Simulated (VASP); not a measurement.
# Ti3H in VASP: notebook, part 2 of 2

VASP 6.6.1.

## 4. Single point, PBE

INCAR

```
PREC = Accurate
ENCUT = 520
EDIFF = 1E-6
ISMEAR = 0
SIGMA = 0.1
LREAL = False
LASPH = True
NELM = 60
ALGO = Normal
ISIF = 2
LWAVE = False
LCHARG = True
LDIPOL = True
IDIPOL = 3
DIPOL = 0.5 0.5 0.318
GGA = PE
LELF = True
LVHAR = True
LVACPOTAV = True
NBANDS = 47
```

KPOINTS

```
regular mesh
0
Gamma
  6 6 1
```

POSCAR

```
Ti3H
1.0
    4.6037402164      0.0000000000      0.0000000000
   -2.3018701082      3.9869559799      0.0000000000
    0.0000000000      0.0000000000     22.4968206792
Ti H
6 2
Direct
    0.6666666667      0.3333333333      0.1778029019
    0.3333333333      0.6666666667      0.2195747837
    0.0000000000      0.0000000000      0.2613466656
    0.6666666667      0.3333333333      0.2980472718
    0.3333333333      0.6666666667      0.3304570052
    0.0000000000      0.0000000000      0.3776898434
    0.4185444916      1.0000000000      0.4403653663
    0.5814555084      1.0000000000      0.4403653663
```

Potentials or basis: VASP PAW PBE potentials, release 64 (Ti_sv, H).

On the command line:

```console
cat potpaw_PBE.64/Ti_sv/POTCAR potpaw_PBE.64/H/POTCAR > POTCAR
mpirun -np 1 vasp_std > vasp.out
```

OUTCAR:

```text
PREC = Accurate
   ENCUT = 520
   EDIFF = 1E-6
   ISMEAR = 0
   LREAL = False
   LASPH = True
   NELM = 60
   ISIF = 2
   GGA = PE

 ion  position               nearest neighbor table
   1  0.667  0.333  0.178-   4 2.71   2 2.82   2 2.82   2 2.82
   2  0.333  0.667  0.220-   5 2.49   1 2.82   1 2.82   3 2.82   1 2.82   3 2.82   3 2.82
   3  0.000  0.000  0.261-   6 2.62   4 2.78   4 2.78   4 2.78   2 2.82   2 2.82   2 2.82
   4  0.667  0.333  0.298-   1 2.71   5 2.76   5 2.76   5 2.76   3 2.78   3 2.78   3 2.78
   5  0.333  0.667  0.330-   2 2.49   4 2.76   4 2.76   4 2.76   6 2.86   6 2.86   6 2.86
   6  0.000  0.000  0.378-   3 2.62   5 2.86   5 2.86   5 2.86
   7  0.419  0.000  0.440-   8 0.75
   8  0.581  0.000  0.440-   7 0.75

  LATTYP: Found a hexagonal cell.
[... 854 lines left out ...]

 VOLUME and BASIS-vectors are now :
 -----------------------------------------------------------------------------
  energy-cutoff  :      520.00
  volume of cell :      412.93
      direct lattice vectors                 reciprocal lattice vectors
     4.603740216  0.000000000  0.000000000     0.217214689  0.125408959  0.000000000
    -2.301870108  3.986955980  0.000000000     0.000000000  0.250817918  0.000000000
     0.000000000  0.000000000 22.496820679     0.000000000  0.000000000  0.044450725

 POSITION                                       TOTAL-FORCE (eV/Angst)
 -----------------------------------------------------------------------------------
      2.30187      1.32899      4.00000        -0.000000      0.002471      0.153804
     -0.00000      2.65797      4.93973        -0.000000     -0.069432      0.438838
      0.00000      0.00000      5.87947        -0.000000      0.017301     -0.426297
      2.30187      1.32899      6.70512        -0.000000      0.102206     -0.180144
     -0.00000      2.65797      7.43423        -0.000000      0.115085      0.163613
      0.00000      0.00000      8.49682        -0.000000      0.015226     -0.611537
      1.92687      0.00000      9.90682        -0.700625     -0.091428      0.230862
      2.67687      0.00000      9.90682         0.700625     -0.091428      0.230862
 -----------------------------------------------------------------------------------
    total drift:                               -0.000000      0.000029      0.001704

  FREE ENERGIE OF THE ION-ELECTRON SYSTEM (eV)
  ---------------------------------------------------
  free  energy   TOTEN  =       -48.0692934144 eV

  energy  without entropy=      -47.9890584053  energy(sigma->0) =      -48.02917591

 vacuum level on the upper side and lower side of the slab         2.885         3.257
```

OSZICAR:

```text
N       E                     dE             d eps       ncg     rms          rms(c)
DAV:   1     0.820977785866E+03    0.82098E+03   -0.39708E+04  1582   0.146E+03
DAV:   2     0.606252983659E+02   -0.76035E+03   -0.74415E+03  1299   0.469E+02
DAV:   3    -0.388976175001E+02   -0.99523E+02   -0.97703E+02  2013   0.148E+02
DAV:   4    -0.579681437199E+02   -0.19071E+02   -0.18860E+02  1908   0.534E+01
[... 22 lines left out ...]
DAV:  27    -0.480692784063E+02   -0.91093E-05   -0.29286E-06  1132   0.129E-02    0.538E-03
DAV:  28    -0.480692886661E+02   -0.10260E-04   -0.41095E-06  1173   0.977E-03    0.292E-03
DAV:  29    -0.480692904407E+02   -0.17746E-05   -0.92232E-07   943   0.624E-03    0.136E-03
DAV:  30    -0.480692926307E+02   -0.21900E-05   -0.34993E-07   863   0.295E-03    0.170E-03
DAV:  31    -0.480692934144E+02   -0.78375E-06   -0.34373E-07   927   0.284E-03
   1 F= -.48069293E+02 E0= -.48029176E+02  d E =-.802350E-01
```

stdout:

```text
POSCAR found type information on POSCAR TiH
 POSCAR found :  2 types and       8 ions
 scaLAPACK will be used
 LDA part: xc-table for (Slater+PW92), standard interpolation
 POSCAR, INCAR and KPOINTS ok, starting setup
 FFT: planning ... GRIDC
 FFT: planning ... GRID_SOFT
 FFT: planning ... GRID
 WAVECAR not read
 entering main loop
 -----------------------------------------------------------------------------
|                                                                             |
|           W    W    AA    RRRRR   N    N  II  N    N   GGGG   !!!           |
|           W    W   A  A   R    R  NN   N  II  NN   N  G    G  !!!           |
|           W    W  A    A  R    R  N N  N  II  N N  N  G       !!!           |
|           W WW W  AAAAAA  RRRRR   N  N N  II  N  N N  G  GGG   !            |
|           WW  WW  A    A  R   R   N   NN  II  N   NN  G    G                |
|           W    W  A    A  R    R  N    N  II  N    N   GGGG   !!!           |
|                                                                             |
|     Did not find any points to average over, which means that no vacuum     |
|     field-free region was found. Please increase the size of  your cell     |
|     in the dimension of the dipole correction to obtain accurate            |
|     workfunction values.                                                    |
|                                                                             |
 -----------------------------------------------------------------------------
```

Run time: 9.2 min. Hardware: 1 thread of Intel Xeon Platinum 8488C (Sapphire Rapids), shared host; peak memory 0.56 GiB.

What came out:

- Free energy: -48.0693 eV
- Largest force: 0.743 eV/Å
- Band gap on the k mesh: zero (bands 37 and 38 overlap by 0.27 eV)

Forces in eV/Å, atoms in the order of the input:
```
Ti   0.000  0.002  0.154
Ti   0.000 -0.069  0.439
Ti   0.000  0.017 -0.426
Ti   0.000  0.102 -0.180
Ti   0.000  0.115  0.164
Ti   0.000  0.015 -0.612
H   -0.701 -0.091  0.231
H    0.701 -0.091  0.231
```

Levels at points of the mesh, in eV from the Fermi level:
```csv
k point,band 35,band 36,band 37,band 38,band 39,band 40
"(0.00, 0.00, 0.00)",-0.46,-0.21,-0.21,-0.17,0.01,0.01
"(0.50, 0.00, 0.00)",-0.32,-0.24,-0.10,0.02,0.28,0.36
"(0.00, 0.50, 0.00)",-0.39,-0.27,-0.13,0.03,0.05,0.38
```

## 5. Single point, PBE

INCAR

```
SYSTEM = Ti3H
PREC = Accurate
ENCUT = 520
EDIFF = 1E-7
ISMEAR = 0
SIGMA = 0.1
LREAL = .FALSE.
LASPH = .TRUE.
NELM = 100
ALGO = Normal
ISIF = 2
LWAVE = .FALSE.
LCHARG = .TRUE.
LDIPOL = .TRUE.
IDIPOL = 3
DIPOL = 0.5 0.5 0.325
GGA = PE
LELF = .TRUE.
LVHAR = .TRUE.
LVACPOTAV = .TRUE.
NBANDS = 47
```

KPOINTS

```
regular mesh
0
G
  6 6 1
  0 0 0
```

Changes to POSCAR since step 4:

```diff
@@ -14,3 +14,3 @@
     0.0000000000      0.0000000000      0.3776898434
-    0.4185444916      1.0000000000      0.4403653663
-    0.5814555084      1.0000000000      0.4403653663
+    0.4185444916      1.0000000000      0.4688138306
+    0.5814555084      1.0000000000      0.4688138306
```

On the command line:

```console
cat potpaw_PBE.64/Ti_sv/POTCAR potpaw_PBE.64/H/POTCAR > POTCAR
mpirun -np 1 vasp_std > vasp.out
```

Wall time 11 min (1 thread of Intel Xeon Platinum 8488C (Sapphire Rapids), shared host); peak memory 0.56 GiB.

Results (log left out):

```yaml
Free_energy: -48.3262 eV
Largest_force: 0.504 eV/Å
Band_gap_on_the_k_mesh: zero (bands 37 and 38 overlap by 0.24 eV)
```

Forces on the atoms (eV/Å):
```
Ti   0.000  0.021  0.138
Ti   0.000 -0.061  0.500
Ti   0.000  0.000 -0.492
Ti   0.000  0.048 -0.060
Ti   0.000  0.013 -0.077
Ti   0.000 -0.009 -0.316
H   -0.182 -0.007  0.153
H    0.182 -0.007  0.153
```

Levels at points of the mesh, in eV from the Fermi level:
```tsv
k point	band 34	band 35	band 36	band 37	band 38	band 39	band 40	band 41
(0.00, 0.00, 0.00)	-0.45	-0.45	-0.18	-0.18	-0.14	0.03	0.03	0.55
(0.50, 0.00, 0.00)	-0.37	-0.29	-0.24	-0.10	0.04	0.20	0.39	0.51
(0.00, 0.50, 0.00)	-0.40	-0.37	-0.27	-0.13	0.04	0.05	0.40	0.58
```

## 6. Overview

| cell | gap on the mesh (eV) | largest force (eV/Å) |
| --- | --- | --- |
| as given, atomic positions A | none | 1.91 |
| as given, atomic positions B | none | 2.30 |
| as given, atomic positions C | none | 0.74 |
| as given, atomic positions D | none | 0.50 |

Alike in all rows: task single point; level PBE; potentials or basis VASP PAW PBE potentials, release 64 (Ti_sv, H); no spin polarisation; k mesh 6 × 6 × 1; cutoff (eV) 520; smearing gaussian 0.1 eV.

Total energies depend on the potentials used, so only differences within one code and one set of settings carry meaning.
